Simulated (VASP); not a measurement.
# GaN (F-43m) in VASP: a series of runs

Runs on GaN. Level: PBE. Tasks: single point.

Program: VASP 6.6.1. These are calculated values, not measurements. Logs are shortened: lines on timing, memory, paths and dates and some standing lists are left out, and cuts for length are marked.

### 1 The cell of the first run

The structure is cubic, space group F-43m (No. 216). Conventional cell: a = 4.548 Å, b = 4.548 Å, c = 4.548 Å, α = 90.00°, β = 90.00°, γ = 90.00°. Within 2.6 Å of Ga (site symmetry -43m) lie 4 N at 1.97 Å. Within 2.6 Å of N (site symmetry -43m) lie 4 Ga at 1.97 Å.

### 2 Single point, PBE

The input, INCAR:

```
ALGO     = Normal         # electronic algorithm
EDIFF    = 1E-6           # SCF threshold, eV
ENCUT    = 520            # plane-wave cutoff, eV
GGA      = PE             # functional
ISIF     = 2              # what is computed and relaxed
ISMEAR   = 0              # smearing method
LASPH    = T              # aspherical terms in the spheres
LCHARG   = T              # write CHGCAR
LELF     = T              # ELF
LREAL    = F              # projectors in reciprocal space
LVHAR    = T            
LWAVE    = F              # write WAVECAR
NBANDS   = 16             # bands
NELM     = 100            # most SCF steps
PREC     = Accurate       # precision mode
SIGMA    = 0.02           # smearing width, eV
```

The input, KPOINTS:

```
k-points
0
Gamma
  10 10 10
```

The input, POSCAR:

```
GaN
1.0
    0.0000000000      2.2742384873      2.2742384873
    2.2742384873      0.0000000000      2.2742384873
    2.2742384873      2.2742384873      0.0000000000
Ga N
1 1
Direct
    0.0000000000      0.0000000000      0.0000000000
    0.7500000000      0.7500000000      0.7500000000
```

Potentials or basis: VASP PAW PBE potentials, release 64 (Ga_d, N).

Command:

```sh
cat potpaw_PBE.64/Ga_d/POTCAR potpaw_PBE.64/N/POTCAR > POTCAR
mpirun -np 1 vasp_std > vasp.out
```

OUTCAR:

```text
EDIFF = 1E-6
   ENCUT = 520
   GGA = PE
   ISIF = 2
   ISMEAR = 0
   LASPH = T
   LREAL = F
   NELM = 100
   PREC = Accurate

 ion  position               nearest neighbor table
   1  0.000  0.000  0.000-   2 1.97   2 1.97   2 1.97   2 1.97
   2  0.750  0.750  0.750-   1 1.97   1 1.97   1 1.97   1 1.97

  LATTYP: Found a face centered cubic cell.
 ALAT       =     4.5484769746

  Lattice vectors:

 A1 = (   0.0000000000,   2.2742384873,   2.2742384873)
 A2 = (   2.2742384873,   0.0000000000,   2.2742384873)
 A3 = (   2.2742384873,   2.2742384873,   0.0000000000)

Analysis of symmetry for initial positions (statically):
=====================================================================
 Subroutine PRICEL returns:
 Original cell was already a primitive cell.

 Routine SETGRP: Setting up the symmetry group for a
 face centered cubic supercell.

 Subroutine GETGRP returns: Found 24 space group operations
 (whereof 24 operations were pure point group operations)
 out of a pool of 48 trial point group operations.

The static configuration has the point symmetry T_d .

Analysis of symmetry for dynamics (positions and initial velocities):
=====================================================================
 Subroutine PRICEL returns:
 Original cell was already a primitive cell.

 Routine SETGRP: Setting up the symmetry group for a
 face centered cubic supercell.

 Subroutine GETGRP returns: Found 24 space group operations
 (whereof 24 operations were pure point group operations)
 out of a pool of 48 trial point group operations.

The dynamic configuration has the point symmetry T_d .

 Subroutine INISYM returns: Found 24 space group operations
 (whereof 24 operations are pure point group operations),
 and found     1 'primitive' translations

----------------------------------------------------------------------------------------

                                     Primitive cell

  volume of cell :      23.5255

  direct lattice vectors                    reciprocal lattice vectors
     0.000000000  2.274238487  2.274238487    -0.219853812  0.219853812  0.219853812
     2.274238487  0.000000000  2.274238487     0.219853812 -0.219853812  0.219853812
     2.274238487  2.274238487  0.000000000     0.219853812  0.219853812 -0.219853812

  length of vectors
     3.216258913  3.216258913  3.216258913     0.380797972  0.380797972  0.380797972

  position of ions in fractional coordinates (direct lattice)
     0.000000000  0.000000000  0.000000000
[... 77 lines left out ...]
   NELM   =    100;   NELMIN=  2; NELMDL= -5     # of ELM steps
   EDIFF  = 0.1E-05   stopping-criterion for ELM
   LREAL  =      F    real-space projection
   EDIFFG = 0.1E-04   stopping-criterion for IOM
   NSW    =      0    number of steps for IOM
   IBRION =     -1    ionic relax: 0-MD 1-quasi-New 2-CG
   NFREE  =      0    steps in history (QN), initial steepest desc. (CG)
   ISIF   =      2    stress and relaxation
   ISYM   =      2    0-nonsym 1-usesym 2-fastsym
   POTIM  = 0.5000    time-step for ionic-motion
   TEBEG  =    0.0;   TEEND  =   0.0 temperature during run
   PSTRESS=    0.0 pullay stress
   NELECT =      18.0000    total number of electrons
   NUPDOWN=      -1.0000    fix difference up-down
   EMIN   =  10.00;   EMAX   =-10.00  energy-range for DOS
   EFERMI =   0.00;   METHOD = LEGACY
   ISMEAR =     0;   SIGMA  =   0.02  broadening in eV -4-tet -1-fermi 0-gaus
   EFERMI_NEDOS =   21; number of points for ismear=-14 and -15
   IALGO  =     38    algorithm
   IMIX   =      4    mixing-type and parameters
     AMIX     =   0.40;   BMIX     =  1.00
     AMIX_MAG =   1.60;   BMIX_MAG =  1.00
  volume/ion in A,a.u.               =      11.76        79.38
  Fermi-wavevector in a.u.,A,eV,Ry     =   1.497337  2.829557 30.504523  2.242019
  Thomas-Fermi vector in A             =   2.609238
   LORBIT       =      0    0 simple, 1 ext, 2 COOP (PROOUT), +10 PAW based schemes
   GGA     = PE    functional components
   LHFCALC =     F    Hartree Fock is set to
   AEXX    =    0.0000 exact exchange contribution
   IVDW    =     0    specifies the selected vdW correction
   LEPSILON=     F    determine dielectric tensor
   LRPA    =     F    only Hartree local field effects (RPA)
 non-spin polarized calculation
 Gauss-broadening in eV      SIGMA  =   0.02
  energy-cutoff  :      520.00
  volume of cell :       23.53
 maximum number of plane-waves:       644
   NGX = 11   NGY = 11   NGZ = 11

 number of electron      17.9999986 magnetization

 Free energy of the ion-electron system (eV)
  ---------------------------------------------------
  ext. energy  EPLUGINS =         0.00000000
  ---------------------------------------------------
  free energy    TOTEN  =       -12.15355513 eV

  energy without entropy =      -12.15355513  energy(sigma->0) =      -12.15355513

 E-fermi :   5.0772     XC(G=0): -11.5207

 val. band max:        4.9868810578   @ k =   0.0000   0.0000   0.0000
 cond. band min:       6.5339488085   @ k =   0.0000   0.0000   0.0000
 fundamental gap:      1.5470677507
 Fermi energy:         5.0771931985

 k-point     1 :       0.0000    0.0000    0.0000
  band No.  band energies     occupation
      1     -10.7158      2.00000
      2      -8.4356      2.00000
      3      -8.4356      2.00000
      4      -8.4356      2.00000
      5      -8.1428      2.00000
      6      -8.1428      2.00000
[... 433 lines left out ...]
      3      -8.2292      2.00000
      4      -8.2291      2.00000
      5      -8.0869      2.00000
      6      -7.1857      2.00000
[... 8 lines left out ...]
     15      26.8470      0.00000
     16      27.1165      0.00000

 [... further k-points ...]

------------------------ aborting loop because EDIFF is reached ----------------------------------------

  FORCE on cell =-STRESS in cart. coord.  units (eV):
  Direction    XX          YY          ZZ          XY          YZ          ZX
  --------------------------------------------------------------------------------------
  -------------------------------------------------------------------------------------
  Total        0.0158114      0.0158114      0.0158114     -0.0000000     -0.0000000     -0.0000000
  in kB        1.0768207      1.0768207      1.0768207     -0.0000000     -0.0000000     -0.0000000
  external PRESSURE =       1.0768207 kB  Pullay stress =       0.0000000 kB

 VOLUME and BASIS-vectors are now :
 -----------------------------------------------------------------------------
  energy-cutoff  :      520.00
  volume of cell :       23.53
      direct lattice vectors                 reciprocal lattice vectors
     0.000000000  2.274238487  2.274238487    -0.219853812  0.219853812  0.219853812
     2.274238487  0.000000000  2.274238487     0.219853812 -0.219853812  0.219853812
     2.274238487  2.274238487  0.000000000     0.219853812  0.219853812 -0.219853812

 POSITION                                       TOTAL-FORCE (eV/Angst)
 -----------------------------------------------------------------------------------
      0.00000      0.00000      0.00000        -0.000000     -0.000000     -0.000000
      3.41136      3.41136      3.41136         0.000000      0.000000      0.000000
 -----------------------------------------------------------------------------------
    total drift:                               -0.000002     -0.000002     -0.000001

  FREE ENERGIE OF THE ION-ELECTRON SYSTEM (eV)
  ---------------------------------------------------
  free  energy   TOTEN  =       -12.1535551319 eV

  energy  without entropy=      -12.1535551319  energy(sigma->0) =      -12.15355513
```

OSZICAR:

```text
N       E                     dE             d eps       ncg     rms          rms(c)
DAV:   1     0.856475894286E+02    0.85648E+02   -0.93361E+03  1664   0.202E+03
DAV:   2    -0.775007065152E+01   -0.93398E+02   -0.87149E+02  1728   0.337E+02
DAV:   3    -0.140358519157E+02   -0.62858E+01   -0.62608E+01  1776   0.726E+01
DAV:   4    -0.141101902771E+02   -0.74338E-01   -0.74333E-01  1864   0.859E+00
DAV:   5    -0.141112251735E+02   -0.10349E-02   -0.10349E-02  1800   0.917E-01    0.762E+00
DAV:   6    -0.121559646846E+02    0.19553E+01   -0.49454E+00  2264   0.389E+01    0.269E+00
DAV:   7    -0.121613672225E+02   -0.54025E-02   -0.30592E-01  1672   0.667E+00    0.176E+00
DAV:   8    -0.121577476398E+02    0.36196E-02   -0.63365E-02  1696   0.319E+00    0.838E-01
DAV:   9    -0.121532376279E+02    0.45100E-02   -0.13967E-02  2296   0.258E+00    0.222E-01
DAV:  10    -0.121536458664E+02   -0.40824E-03   -0.14151E-03  1680   0.484E-01    0.114E-01
DAV:  11    -0.121535502448E+02    0.95622E-04   -0.26353E-04  2240   0.258E-01    0.768E-03
DAV:  12    -0.121535553446E+02   -0.50998E-05   -0.29808E-05  1672   0.500E-02    0.832E-03
DAV:  13    -0.121535551319E+02    0.21271E-06   -0.55643E-07  1352   0.126E-02
   1 F= -.12153555E+02 E0= -.12153555E+02  d E =-.472019E-13
```

stdout:

```text
POSCAR found type information on POSCAR GaN
 POSCAR found :  2 types and       2 ions
 scaLAPACK will be used
 LDA part: xc-table for (Slater+PW92), standard interpolation
 POSCAR, INCAR and KPOINTS ok, starting setup
 FFT: planning ... GRIDC
 FFT: planning ... GRID_SOFT
 FFT: planning ... GRID
 WAVECAR not read
 entering main loop
```

Run time: 6.1 s. Hardware: 1 thread of Intel Xeon 6975P-C (Granite Rapids), shared host; peak memory 0.14 GiB.

What came out:

| Item | Value |
| --- | --- |
| Free energy | -12.1536 eV |
| Pressure | 0.1 GPa |
| Band gap on the k mesh | 1.55 eV |

Levels at points of the mesh, in eV from the valence-band top:
| k point | band 5 | band 6 | band 7 | band 8 | band 9 | band 10 | band 11 | band 12 | band 13 | band 14 |
| --- | --- | --- | --- | --- | --- | --- | --- | --- | --- | --- |
| (0.00, 0.00, 0.00) | -13.13 | -13.13 | 0.00 | 0.00 | 0.00 | 1.55 | 10.13 | 10.13 | 10.13 | 17.23 |
| (0.50, 0.00, 0.00) | -13.09 | -11.88 | -6.86 | -0.93 | -0.93 | 4.45 | 8.59 | 10.22 | 10.22 | 15.40 |
| (0.50, 0.50, 0.00) | -13.06 | -11.45 | -6.01 | -2.61 | -2.61 | 3.34 | 6.50 | 11.52 | 13.67 | 13.67 |

### 3 Single point, PBE

The input, INCAR:

```
SYSTEM = GaN
PREC = Accurate ; ENCUT = 520
EDIFF = 1E-7 ; ISMEAR = 0
SIGMA = 0.01 ; LREAL = Auto
LASPH = .TRUE. ; NELM = 100
ALGO = Normal ; ISIF = 2
LWAVE = .FALSE. ; LCHARG = .FALSE.
GGA = PE ; NBANDS = 166
```

The input, KPOINTS:

```
Automatic mesh
0
G
  3 3 3
  0 0 0
```

The input, POSCAR:

```
GaN
1.0
    4.5484769843      4.5484769843     -4.5484769843
   -4.5484769843     -4.5484769843     -4.5484769843
   -4.5484769843      4.5484769843      4.5484769843
Ga N
16 16
Direct
    0.2500000000      0.0000000000      0.7500000000
    0.5000000000      0.7500000000      0.7500000000
    0.7500000000      0.5000000000      0.7500000000
    0.7500000000      0.0000000000      0.2500000000
    0.0000000000      1.0000000000      0.0000000000
    0.2500000000      0.7500000000      0.0000000000
    0.5000000000      0.5000000000      0.0000000000
    0.7500000000      0.2500000000      0.0000000000
    0.0000000000      0.2500000000      0.7500000000
    0.5000000000      0.0000000000      0.5000000000
    0.7500000000      0.7500000000      0.5000000000
    0.0000000000      0.7500000000      0.2500000000
    0.2500000000      0.5000000000      0.2500000000
    0.5000000000      0.2500000000      0.2500000000
    0.0000000000      0.5000000000      0.5000000000
    0.2500000000      0.2500000000      0.5000000000
    0.2500000000      0.0000000000      0.0000000000
    0.5000000000      0.7500000000      0.0000000000
    0.7500000000      0.5000000000      0.0000000000
    0.7500000000      0.0000000000      0.5000000000
    0.0000000000      0.0000000000      0.2500000000
    0.2500000000      0.7500000000      0.2500000000
    0.5000000000      0.5000000000      0.2500000000
    0.7500000000      0.2500000000      0.2500000000
    0.0000000000      0.2500000000      0.0000000000
    0.5000000000      0.0000000000      0.7500000000
    0.7500000000      0.7500000000      0.7500000000
    0.0000000000      0.7500000000      0.5000000000
    0.2500000000      0.5000000000      0.5000000000
    0.5000000000      0.2500000000      0.5000000000
    0.0000000000      0.5000000000      0.7500000000
    0.2500000000      0.2500000000      0.7500000000
```

Potentials or basis: VASP PAW PBE potentials, release 64 (Ga_d, N).

Command:

```sh
cat potpaw_PBE.64/Ga_d/POTCAR potpaw_PBE.64/N/POTCAR > POTCAR
mpirun -np 1 vasp_std > vasp.out
```

It took 13 min on 1 thread of Intel Xeon Platinum 8259CL at 2.50GHz (Skylake/Cascade Lake), shared host; peak memory 0.57 GiB.

It converged, with:

```yaml
Free_energy: -194.4653 eV
Pressure: 0.1 GPa
Band_gap_on_the_k_mesh: 1.55 eV
```

Levels at points of the mesh, in eV from the valence-band top:
```csv
k point,band 140,band 141,band 142,band 143,band 144,band 145,band 146,band 147,band 148,band 149
"(0.00, 0.00, 0.00)",-0.99,-0.99,0.00,0.00,0.00,1.55,3.34,3.34,3.34,6.24
```

### 4 Single point, PBE

This run uses another cell than the first one, of 11.39 Å³/atom.

The input, INCAR:

```
SYSTEM = GaN
ALGO = Normal
EDIFF = 1E-6
ENCUT = 600
GGA = PE
GGA_COMPAT = .False.
ISIF = 2
ISMEAR = 1
LASPH = .True.
LCHARG = .False.
LREAL = .False.
LWAVE = .False.
NBANDS = 16
NELM = 120
PREC = Accurate
SIGMA = 0.05
```

The input, KPOINTS:

```
k-points
0
Gamma
  10 10 10
  0 0 0
```

The input, POSCAR:

```
GaN
1.0
    0.0000000000      2.2497934281      2.2497934281
    2.2497934281      0.0000000000      2.2497934281
    2.2497934281      2.2497934281      0.0000000000
Ga N
1 1
Direct
    0.0000000000      0.0000000000      0.0000000000
    0.7500000000      0.7500000000      0.7500000000
```

Command:

```sh
cat potpaw_PBE.64/Ga_d/POTCAR potpaw_PBE.64/N/POTCAR > POTCAR
mpirun -np 1 vasp_std > vasp.out
```

Wall time 45 s (1 thread of AMD EPYC 7R43 (Zen 3), shared host); peak memory 0.13 GiB.

It converged, with:

| Item | Value |
| --- | --- |
| Free energy | -12.1407 eV |
| Pressure | 5.9 GPa |
| Band gap on the k mesh | 1.76 eV |

Levels at points of the mesh, in eV from the valence-band top:
| k point | band 5 | band 6 | band 7 | band 8 | band 9 | band 10 | band 11 | band 12 | band 13 | band 14 |
| --- | --- | --- | --- | --- | --- | --- | --- | --- | --- | --- |
| (0.00, 0.00, 0.00) | -13.12 | -13.12 | 0.00 | 0.00 | 0.00 | 1.76 | 10.33 | 10.33 | 10.33 | 17.67 |
| (0.50, 0.00, 0.00) | -13.07 | -11.88 | -7.07 | -0.97 | -0.97 | 4.67 | 8.75 | 10.39 | 10.39 | 15.67 |
| (0.50, 0.50, 0.00) | -13.04 | -11.45 | -6.14 | -2.72 | -2.72 | 3.35 | 6.69 | 11.74 | 14.02 | 14.02 |

Caveat: the cell stands under pressure.

### 5 Overview

| cell | k mesh | cutoff (eV) | smearing | gap on the mesh (eV) | pressure (GPa) |
| --- | --- | --- | --- | --- | --- |
| a = 3.216 Å, angles 60.0°, 2 atoms, atomic positions A | 10 × 10 × 10 | 520 | gaussian 0.02 eV | 1.55 | 0.1 |
| a = 7.878 Å, angles 109.5°, 32 atoms, atomic positions B | 3 × 3 × 3 | 520 | gaussian 0.01 eV | 1.55 | 0.1 |
| a = 3.182 Å, angles 60.0°, 2 atoms, atomic positions A | 10 × 10 × 10 | 600 | methfessel-paxton 0.05 eV | 1.76 | 5.9 |

Alike in all rows: task single point; level PBE; potentials or basis VASP PAW PBE potentials, release 64 (Ga_d, N); no spin polarisation.

Caveats: the cell stands under pressure (at least some runs).

Absolute energies hang on the potentials; compare differences alone.
